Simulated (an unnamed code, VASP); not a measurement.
Cr in VASP and in the unnamed code

```
Cr
1.0
     0.00000    1.77267    1.77267
     1.77267    0.00000    1.77267
     1.77267    1.77267    0.00000
Cr
1
Cartesian
  0.0000 0.0000 0.0000
```

Alike in both runs: functional LDA; k mesh 15 × 15 × 15; occupations fermi-dirac, width 0.1 eV; no spin polarisation.

The unnamed code relaxed the structure, and its values are those at the end. VASP's run is a single point on that final structure, the one shown.

|  | VASP | unnamed code |
| --- | --- | --- |
| version | VASP 6.6.1 | unnamed code |
| potentials or method | VASP PAW LDA potentials, release 64 (Cr_pv), cutoff 500 eV | plane waves (420 eV) with PAW, scalar-relativistic |
| valence electrons in the cell | 12 | 14 |

```tsv
	VASP	unnamed code	unnamed code less VASP
pressure (GPa)	-0.1	0.0	+0.08
```

LDA's correlation is that of Perdew and Zunger in VASP and of Perdew and Wang (1992) in the unnamed code. VASP's potentials hold 12 valence electrons a cell and the unnamed code's 14, so a difference there can come from the potentials and not from the codes.
